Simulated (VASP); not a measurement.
# Zr7SiO16 (P1) in VASP: single point with PBE

Aim: the single point of Zr7SiO16 with PBE.

Everything below comes from runs of VASP 6.6.1. Logs are shortened: lines on timing, memory, paths and dates and some standing lists are left out, and cuts for length are marked.

## Step 1: The cell of the first run

The typed cell holds 24 atoms: a = 10.249 Å, b = 5.182 Å, c = 5.308 Å, α = 90.00°, β = 99.56°, γ = 90.00°.

## Step 2: Single point, PBE

INCAR

```
PREC = Accurate
ENCUT = 600
EDIFF = 1E-6
ISMEAR = 0
SIGMA = 0.1
LREAL = F
LASPH = T
NELM = 120
ALGO = Normal
ISIF = 2
LWAVE = F
LCHARG = F
GGA = PE
NBANDS = 110
GGA_COMPAT = F
```

KPOINTS

```
Automatic mesh
0
Gamma
  2 4 4
```

POSCAR

```
Zr7SiO16
1.0
   10.2494801201      0.0000000000      0.0000000000
    0.0000000000      5.1815485682      0.0000000000
   -0.8814259939      0.0000000000      5.2341712210
Si Zr O
1 7 16
Direct
    0.1380678900      0.4580646800      0.7079073300
    0.6380678900      0.4580646800      0.7079073300
    0.3619321100      0.9580646800      0.7920926700
    0.8619321100      0.9580646800      0.7920926700
    0.3619321100      0.5419353200      0.2920926700
    0.8619321100      0.5419353200      0.2920926700
    0.1380678900      0.0419353200      0.2079073300
    0.6380678900      0.0419353200      0.2079073300
    0.2239989100      0.7425259500      0.9785779900
    0.7239989100      0.7425259500      0.9785779900
    0.2760010900      0.2425259500      0.5214220100
    0.7760010900      0.2425259500      0.5214220100
    0.2760010900      0.2574740500      0.0214220100
    0.7760010900      0.2574740500      0.0214220100
    0.2239989100      0.7574740500      0.4785779900
    0.7239989100      0.7574740500      0.4785779900
    0.0341803900      0.3307588800      0.3462527800
    0.5341803900      0.3307588800      0.3462527800
    0.4658196100      0.8307588800      0.1537472200
    0.9658196100      0.8307588800      0.1537472200
    0.4658196100      0.6692411200      0.6537472200
    0.9658196100      0.6692411200      0.6537472200
    0.0341803900      0.1692411200      0.8462527800
    0.5341803900      0.1692411200      0.8462527800
```

Potentials or basis: VASP PAW PBE potentials, release 64 (Si, Zr_sv, O).

Command:

```
$ cat potpaw_PBE.64/Si/POTCAR potpaw_PBE.64/Zr_sv/POTCAR potpaw_PBE.64/O/POTCAR > POTCAR
$ mpirun -np 1 vasp_std > vasp.out
```

OUTCAR:

```text
PREC = Accurate
   ENCUT = 600
   EDIFF = 1E-6
   ISMEAR = 0
   LREAL = F
   LASPH = T
   NELM = 120
   ISIF = 2
   GGA = PE

 ion  position               nearest neighbor table
   1  0.138  0.458  0.708-  23 2.04  22 2.06  17 2.14   9 2.14  11 2.17  15 2.24  13 2.25   6 3.32
                             7 3.42   7 3.42   3 3.44   3 3.44   5 3.47
   2  0.638  0.458  0.708-  24 2.04  21 2.06  18 2.14  10 2.14  12 2.17  16 2.24  14 2.25   5 3.32
                             8 3.42   8 3.42   4 3.44   4 3.44   6 3.47   6 3.56
   3  0.362  0.958  0.792-  21 2.04  24 2.06  19 2.14  11 2.14   9 2.17  13 2.24  15 2.25   8 3.32
                             5 3.42   5 3.42   1 3.44   1 3.44   7 3.47   7 3.56
   4  0.862  0.958  0.792-  22 2.04  23 2.06  20 2.14  12 2.14  10 2.17  14 2.24  16 2.25   7 3.32
                             6 3.42   6 3.42   2 3.44   2 3.44   8 3.47   8 3.56
   5  0.362  0.542  0.292-  19 2.04  18 2.06  21 2.14  13 2.14  15 2.17  11 2.24   9 2.25   2 3.32
                             3 3.42   3 3.42   7 3.44   7 3.44   1 3.47
   6  0.862  0.542  0.292-  20 2.04  17 2.06  22 2.14  14 2.14  16 2.17  12 2.24  10 2.25   1 3.32
                             4 3.42   4 3.42   8 3.44   8 3.44   2 3.47   2 3.56
   7  0.138  0.042  0.208-  17 2.04  20 2.06  23 2.14  15 2.14  13 2.17   9 2.24  11 2.25   4 3.32
                             1 3.42   1 3.42   5 3.44   5 3.44   3 3.47   3 3.56
   8  0.638  0.042  0.208-  18 2.04  19 2.06  24 2.14  16 2.14  14 2.17  10 2.24  12 2.25   3 3.32
                             2 3.42   2 3.42   6 3.44   6 3.44   4 3.47   4 3.56
   9  0.224  0.743  0.979-   1 2.14   3 2.17   7 2.24   5 2.25
  10  0.724  0.743  0.979-   2 2.14   4 2.17   8 2.24   6 2.25
  11  0.276  0.243  0.521-   3 2.14   1 2.17   5 2.24   7 2.25
  12  0.776  0.243  0.521-   4 2.14   2 2.17   6 2.24   8 2.25
  13  0.276  0.257  0.021-   5 2.14   7 2.17   3 2.24   1 2.25
  14  0.776  0.257  0.021-   6 2.14   8 2.17   4 2.24   2 2.25
  15  0.224  0.757  0.479-   7 2.14   5 2.17   1 2.24   3 2.25
  16  0.724  0.757  0.479-   8 2.14   6 2.17   2 2.24   4 2.25
  17  0.034  0.331  0.346-   7 2.04   6 2.06   1 2.14
  18  0.534  0.331  0.346-   8 2.04   5 2.06   2 2.14
  19  0.466  0.831  0.154-   5 2.04   8 2.06   3 2.14
  20  0.966  0.831  0.154-   6 2.04   7 2.06   4 2.14
  21  0.466  0.669  0.654-   3 2.04   2 2.06   5 2.14
  22  0.966  0.669  0.654-   4 2.04   1 2.06   6 2.14
  23  0.034  0.169  0.846-   1 2.04   4 2.06   7 2.14
  24  0.534  0.169  0.846-   2 2.04   3 2.06   8 2.14

  LATTYP: Found a simple monoclinic cell.
 ALAT       =     5.3078677596
 B/A-ratio  =     0.9762015187
 C/A-ratio  =     1.9309976405
 COS(beta)  =    -0.1660602777

  Lattice vectors:

 A1 = (  -0.8814259939,   0.0000000000,   5.2341712210)
 A2 = (   0.0000000000,  -5.1815485682,   0.0000000000)
 A3 = (  10.2494801201,   0.0000000000,   0.0000000000)

Analysis of symmetry for initial positions (statically):
=====================================================================
 Subroutine PRICEL returns:
 Original cell was already a primitive cell.

 Routine SETGRP: Setting up the symmetry group for a
 simple monoclinic supercell.

 Subroutine GETGRP returns: Found  1 space group operations
 (whereof  1 operations were pure point group operations)
 out of a pool of  4 trial point group operations.

The static configuration has the point symmetry C_1 .

Analysis of symmetry for dynamics (positions and initial velocities):
=====================================================================
 Subroutine PRICEL returns:
 Original cell was already a primitive cell.

 Routine SETGRP: Setting up the symmetry group for a
 simple monoclinic supercell.

 Subroutine GETGRP returns: Found  1 space group operations
 (whereof  1 operations were pure point group operations)
 out of a pool of  4 trial point group operations.

The dynamic configuration has the point symmetry C_1 .

 Subroutine INISYM returns: Found  1 space group operations
 (whereof  1 operations are pure point group operations),
 and found     1 'primitive' translations

----------------------------------------------------------------------------------------

                                     Primitive cell

  volume of cell :     277.9773

  direct lattice vectors                    reciprocal lattice vectors
    10.249480120  0.000000000  0.000000000     0.097565924  0.000000000  0.016429944
     0.000000000  5.181548568  0.000000000     0.000000000  0.192992498  0.000000000
    -0.881425994  0.000000000  5.234171221     0.000000000  0.000000000  0.191052214

  length of vectors
    10.249480120  5.181548568  5.307867760     0.098939641  0.192992498  0.191052214

[... 65 lines left out ...]
     0.000000000  0.048248124  0.000000000     0.000000000  0.250000000  0.000000000
     0.000000000  0.000000000  0.047763053     0.000000000  0.000000000  0.250000000

  Length of vectors
     0.049469821  0.048248124  0.047763053

  Shift w.r.t. Gamma in fractional coordinates (k-lattice)
     0.000000000  0.000000000  0.000000000

 Subroutine IBZKPT returns following result:
 ===========================================

 Found     20 irreducible k-points:

 Following reciprocal coordinates:
            Coordinates               Weight
  0.000000  0.000000  0.000000      1.000000
  0.500000  0.000000  0.000000      1.000000
  0.000000  0.250000  0.000000      2.000000
  0.500000  0.250000  0.000000      2.000000
  0.000000  0.500000  0.000000      1.000000
  0.500000  0.500000  0.000000      1.000000
[... 12 lines left out ...]
  0.000000  0.500000  0.500000      1.000000
  0.500000  0.500000  0.500000      1.000000
   k-points           NKPTS =     20   k-points in BZ     NKDIM =     20   number of bands    NBANDS=    110
   number of dos      NEDOS =    301   number of ions     NIONS =     24
   total plane-waves  NPLWV = 148176
   dimension x,y,z NGX =    84 NGY =   42 NGZ =   42
   dimension x,y,z NGXF=   168 NGYF=   84 NGZF=   84
   ions per type =               1   7  16
   NGX,Y,Z   is equivalent  to a cutoff of  13.62, 13.48, 13.15 a.u.
   NGXF,Y,Z  is equivalent  to a cutoff of  27.25, 26.95, 26.31 a.u.
 SYSTEM =  unknown system
   PREC   = accura    normal or accurate (medium, high low for compatibility)
   ISTART =      0    job   : 0-new  1-cont  2-samecut
   ICHARG =      2    charge: 1-file 2-atom 10-const
   ISPIN  =      1    spin polarized calculation?
   LNONCOLLINEAR =      F non collinear calculations
   LSORBIT =      F    spin-orbit coupling
   LASPH  =      T    aspherical Exc in radial PAW
   ENCUT  =  600.0 eV  44.10 Ry    6.64 a.u.  20.47 10.35 10.60*2*pi/ulx,y,z
   NELM   =    120;   NELMIN=  2; NELMDL= -5     # of ELM steps
   EDIFF  = 0.1E-05   stopping-criterion for ELM
   LREAL  =      F    real-space projection
   EDIFFG = 0.1E-04   stopping-criterion for IOM
   NSW    =      0    number of steps for IOM
   IBRION =     -1    ionic relax: 0-MD 1-quasi-New 2-CG
   NFREE  =      0    steps in history (QN), initial steepest desc. (CG)
   ISIF   =      2    stress and relaxation
   ISYM   =      2    0-nonsym 1-usesym 2-fastsym
   POTIM  = 0.5000    time-step for ionic-motion
   TEBEG  =    0.0;   TEEND  =   0.0 temperature during run
   PSTRESS=    0.0 pullay stress
   NELECT =     184.0000    total number of electrons
   NUPDOWN=      -1.0000    fix difference up-down
   EMIN   =  10.00;   EMAX   =-10.00  energy-range for DOS
   EFERMI =   0.00;   METHOD = LEGACY
   ISMEAR =     0;   SIGMA  =   0.10  broadening in eV -4-tet -1-fermi 0-gaus
   EFERMI_NEDOS =   21; number of points for ismear=-14 and -15
   IALGO  =     38    algorithm
   IMIX   =      4    mixing-type and parameters
     AMIX     =   0.40;   BMIX     =  1.00
     AMIX_MAG =   1.60;   BMIX_MAG =  1.00
  volume/ion in A,a.u.               =      11.58        78.16
  Fermi-wavevector in a.u.,A,eV,Ry     =   1.426738  2.696144 27.695778  2.035582
  Thomas-Fermi vector in A             =   2.546983
   LORBIT       =      0    0 simple, 1 ext, 2 COOP (PROOUT), +10 PAW based schemes
   GGA     = PE    functional components
   LHFCALC =     F    Hartree Fock is set to
   AEXX    =    0.0000 exact exchange contribution
   IVDW    =     0    specifies the selected vdW correction
   LEPSILON=     F    determine dielectric tensor
   LRPA    =     F    only Hartree local field effects (RPA)
 non-spin polarized calculation
 Gauss-broadening in eV      SIGMA  =   0.10
  energy-cutoff  :      600.00
  volume of cell :      277.98
 maximum number of plane-waves:      9312
 NGX is ok and might be reduce to    84
   NGX = 41   NGY = 21   NGZ = 21

 number of electron     183.9999987 magnetization

 Free energy of the ion-electron system (eV)
  ---------------------------------------------------
  ext. energy  EPLUGINS =         0.00000000
  ---------------------------------------------------
  free energy    TOTEN  =      -220.41692212 eV

  energy without entropy =     -220.41692212  energy(sigma->0) =     -220.41692212

 E-fermi :   6.3478     XC(G=0): -11.2836

 val. band max:        5.8014512777   @ k =   0.0000   0.0000   0.0000
 cond. band min:       7.6001369062   @ k =   0.0000   0.0000   0.0000
 fundamental gap:      1.7986856285
 Fermi energy:         6.3478118162

 k-point     1 :       0.0000    0.0000    0.0000
  band No.  band energies     occupation
      1     -41.7756      2.00000
      2     -41.7334      2.00000
      3     -41.7254      2.00000
      4     -41.7127      2.00000
      5     -41.6879      2.00000
      6     -41.6712      2.00000
[... 2129 lines left out ...]
    103      10.8747      0.00000
    104      11.1504      0.00000
 [bands above 104 left out]

------------------------ aborting loop because EDIFF is reached ----------------------------------------

  FORCE on cell =-STRESS in cart. coord.  units (eV):
  Direction    XX          YY          ZZ          XY          YZ          ZX
  --------------------------------------------------------------------------------------
  -------------------------------------------------------------------------------------
  Total        2.3554300      2.7968489      3.4906170     -1.0802933     -0.1278738      0.3429327
  in kB       13.5759879     16.1201935     20.1188635     -6.2264846     -0.7370260      1.9765608
  external PRESSURE =      16.6050150 kB  Pullay stress =       0.0000000 kB

 VOLUME and BASIS-vectors are now :
 -----------------------------------------------------------------------------
  energy-cutoff  :      600.00
  volume of cell :      277.98
      direct lattice vectors                 reciprocal lattice vectors
    10.249480120  0.000000000  0.000000000     0.097565924  0.000000000  0.016429944
     0.000000000  5.181548568  0.000000000     0.000000000  0.192992498  0.000000000
    -0.881425994  0.000000000  5.234171221     0.000000000  0.000000000  0.191052214

 POSITION                                       TOTAL-FORCE (eV/Angst)
 -----------------------------------------------------------------------------------
      0.79116      2.37348      3.70531        -1.731510     -0.276883     -0.974006
      5.91590      2.37348      3.70531         0.196920     -0.016614      0.252217
      3.01144      4.96426      4.14595        -0.326999     -0.132740     -0.369747
      8.13618      4.96426      4.14595        -0.017756      0.110441     -0.156066
      3.45216      2.80806      1.52886        -0.288890     -0.149172     -0.119775
      8.57690      2.80806      1.52886        -0.000831     -0.123835     -0.196739
[... 16 lines left out ...]
     -0.39558      0.87693      4.42943         1.843863      2.242852     -0.959523
      4.72916      0.87693      4.42943        -0.007372     -0.003415     -0.076320
 -----------------------------------------------------------------------------------
    total drift:                                0.000163     -0.000098      0.000099

  FREE ENERGIE OF THE ION-ELECTRON SYSTEM (eV)
  ---------------------------------------------------
  free  energy   TOTEN  =      -220.4169221243 eV

  energy  without entropy=     -220.4169221243  energy(sigma->0) =     -220.41692212
```

It took 22 min on 1 thread of Intel Xeon 8259CL, shared host; peak memory 0.72 GiB.

Results:

- Free energy: -220.4169 eV
- Pressure: 1.7 GPa
- Largest force: 3.058 eV/Å
- Band gap on the k mesh: 1.80 eV

Forces in eV/Å, atoms in the order of the input:
```
Si  -1.732 -0.277 -0.974
Zr   0.197 -0.017  0.252
Zr  -0.327 -0.133 -0.370
Zr  -0.018  0.110 -0.156
Zr  -0.289 -0.149 -0.120
Zr  -0.001 -0.124 -0.197
Zr  -0.166  0.114  0.253
Zr   0.324  0.082  0.156
O   -0.609 -1.730 -1.397
O   -0.115  0.040  0.013
O   -1.146  1.031  0.898
O   -0.049 -0.011 -0.063
O   -0.374  0.409 -0.623
O    0.033 -0.061 -0.005
O   -0.664 -0.908  0.875
O    0.142 -0.061  0.097
O    0.692  0.639  1.772
O   -0.102 -0.040 -0.116
O   -0.139  0.055  0.121
O    0.077  0.228 -0.065
O    0.127  0.041  0.086
O    2.304 -1.480  0.596
O    1.844  2.243 -0.960
O   -0.007 -0.003 -0.076
```

Levels at points of the mesh, in eV from the valence-band top:
```csv
k point,band 89,band 90,band 91,band 92,band 93,band 94,band 95,band 96
"(0.00, 0.00, 0.00)",-0.51,-0.30,-0.21,0.00,1.80,3.83,4.14,4.44
"(0.50, 0.00, 0.00)",-0.56,-0.50,-0.20,-0.01,1.83,3.99,4.22,4.28
"(0.00, 0.50, 0.00)",-0.68,-0.67,-0.49,-0.45,2.35,4.13,4.27,4.54
"(0.50, 0.50, 0.00)",-0.72,-0.71,-0.67,-0.54,2.32,4.30,4.33,4.36
"(0.00, 0.00, 0.50)",-0.67,-0.58,-0.53,-0.45,2.52,3.81,3.98,4.26
"(0.50, 0.00, 0.50)",-0.59,-0.57,-0.48,-0.44,2.46,3.95,4.03,4.11
"(0.00, 0.50, 0.50)",-0.83,-0.78,-0.69,-0.65,2.90,4.07,4.09,4.40
"(0.50, 0.50, 0.50)",-0.75,-0.70,-0.69,-0.61,2.91,4.07,4.11,4.29
```

Caveat: forces of over 1 eV/Å act on the atoms, so gaps and moduli don't describe the material at rest. A k mesh can miss the band edges.
